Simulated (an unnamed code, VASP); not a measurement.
# MgI2 in VASP and in the unnamed code

File POSCAR:

```
MgI2
1.0
    4.2195712777      0.0000000000      0.0000000000
   -2.1097856388      3.6542559196      0.0000000000
    0.0000000000      0.0000000000      6.9764250336
Mg I
1 2
Direct
    0.0000000000      0.0000000000      0.0000000000
    0.3333333333      0.6666666667      0.2370173563
    0.6666666667      0.3333333333      0.7629826437
```

File INCAR.step1:

```
  PREC = Accurate
  ENCUT = 520
  ISMEAR = 0
  SIGMA = 0.01
  LREAL = F
  LASPH = T
  NELM = 60
  NBANDS = 15
  GGA = PE
  ALGO = Normal
  EDIFF = 1E-4
  LWAVE = T
  LCHARG = F
```

The input INCAR.step2:

```
  PREC = Accurate
  ENCUT = 520
  EDIFF = 1E-6
  ISMEAR = 0
  SIGMA = 0.01
  LREAL = F
  LASPH = T
  NELM = 60
  ALGO = Normal
  ISIF = 2
  LWAVE = F
  LCHARG = F
  METAGGA = R2SCAN
  LMIXTAU = T
  NBANDS = 15
  ISTART = 1
```

KPOINTS

```
Automatic mesh
0
Gamma
  12 12 4
```

Input for the unnamed code:

```yaml
crystal:
  lattice:
    - [4.2195712777, 0.0, 0.0]
    - [-2.1097856388, 3.6542559196, 0.0]
    - [0.0, 0.0, 6.9764250336]
  atoms:
    - { symbol: Mg, position: [0.0, 0.0, 0.0] }
    - { symbol: I, position: [0.3333333333, 0.6666666667, 0.2370173563] }
    - { symbol: I, position: [0.6666666667, 0.3333333333, 0.7629826437] }
kpoints:
  mp_grid: { grid: [12, 12, 4] }
  band_path:
    path:
      - [0.0, 0.0, 0.0]
      - [0.5, 0.0, 0.0]
      - [0.3333333333, 0.3333333333, 0.0]
      - [0.0, 0.0, 0.5]
      - [0.5, 0.0, 0.5]
      - [0.3333333333, 0.3333333333, 0.5]
      - [0.0, 0.471354, 0.317708]
    npoints: 1
hamiltonian:
  xc: r2scan
scf:
  occupations: { method: fixed }
  n_extra_bands: 4
output:
  forces: true
  stress: true
  eigenvalues: true
  write_density: true
  write_potential: true
  elf: true
  volumetric_format: npy
```

Change from the starting cell: hydrostatic strain +1.5%.

Alike in both runs: task single point; functional r2SCAN; k mesh 12 × 12 × 4; no spin polarisation.

|  | VASP | unnamed code |
| --- | --- | --- |
| version | VASP 6.6.1 | unnamed code |
| potentials or method | VASP PAW PBE potentials, release 64 (Mg, I) | plane waves, PAW |
| plane-wave cutoff (eV) | 520 | 500 |
| occupations | gaussian, width 0.01 eV | fixed |
| valence electrons in the cell | 16 | 44 |

```tsv
	VASP	unnamed code	unnamed code less VASP
gap on the k mesh at the Fermi level (eV)	4.08	4.11	+0.032
pressure (GPa)	-0.3	-0.2	+0.11
traceless stress, the component that is largest in VASP (GPa)	0.42	0.41	-0.010
rms of the force components (eV/Å)	0.018	0.010	-0.0083
```

VASP's potentials were made for PBE, not for r2SCAN. Atom by atom the forces differ by 0.008 eV/Å (rms over components). VASP's potentials hold 16 valence electrons a cell and the unnamed code's 44, so a difference there can come from the potentials and not from the codes.

Spin-orbit coupling is off throughout.

How long it took:

- unnamed code: 8 s of wall time on 4 threads of an Arm Neoverse V2, started by `dft run input.yaml --threads 4 --pin off --max-ram 4608MiB --backend cpu --events-out ev --progress --plain --runs-dir out`.

Each run was timed once on a shared host, so it is rough. A run may also have computed things that aren't shown. The unnamed code was a development build. These times show the scale of the cost.
